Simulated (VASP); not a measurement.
Set up this calculation in VASP 6.6.1, as the native input.

- Task: single point
- Functional: LDA
- Potentials or basis: VASP PAW LDA potentials, release 64 (Ca_sv, F)
- Cutoff: 600 eV
- k mesh: 8 × 6 × 4
- Occupations: gaussian, width 0.05 eV
- Spin: no spin polarisation
- Dipole correction: no
- Further INCAR settings: ALGO = Normal; EDIFF = 1e-06; NBANDS = 33

The structure of CaF2 lies in POSCAR:

```
CaF2
1.0
    3.3909897755      0.0000000000      0.0000000000
    0.0000000000      4.0454036265      0.0000000000
    0.0000000000      0.0000000000      5.7751487383
Ca F
2 4
Direct
    0.0000000000      0.1441556537      0.7022026227
    0.0000000000      0.8558443463      0.2022026227
    0.4570964050      0.0711908265      0.9988729707
    0.0000000000      0.6329898255      0.8510091619
    0.0000000000      0.3670101745      0.3510091619
    0.5000000000      0.9085965049      0.4797882154
```

This cell differs from its parent crystal: atom 3 (F) moved +0.200 Å towards its neighbour atom 2 (Ca) at 2.331 Å.

One way to write it, as run:

INCAR

```
PREC = Accurate
ENCUT = 600
EDIFF = 1E-6
ISMEAR = 0
SIGMA = 0.05
LREAL = False
LASPH = True
NELM = 120
ALGO = Normal
ISIF = 2
LWAVE = False
LCHARG = False
GGA = CA
NBANDS = 33
GGA_COMPAT = False
```

KPOINTS

```
Automatic mesh
0
Gamma
  8 6 4
```

Potentials or basis: VASP PAW LDA potentials, release 64 (Ca_sv, F).

Run with:

```sh
$ cat potpaw_LDA.64/Ca_sv/POTCAR potpaw_LDA.64/F/POTCAR > POTCAR
$ mpirun -np 1 vasp_std > vasp.out
```

It gave:

- Pressure: 1.6 GPa
- Largest force: 1.298 eV/Å
- Band gap on the k mesh: 6.22 eV (least direct gap 6.59 eV)

Caveat: the cell differs from its parent crystal (atom 3 (F) moved +0.200 Å towards its neighbour atom 2 (Ca) at 2.331 Å); forces of over 1 eV/Å act on the atoms, so gaps and moduli don't describe the material at rest.

Run time: 4.5 min on 1 thread of Oxide Virtual Turin-like Processor (shared host), peak memory 0.31 GiB.
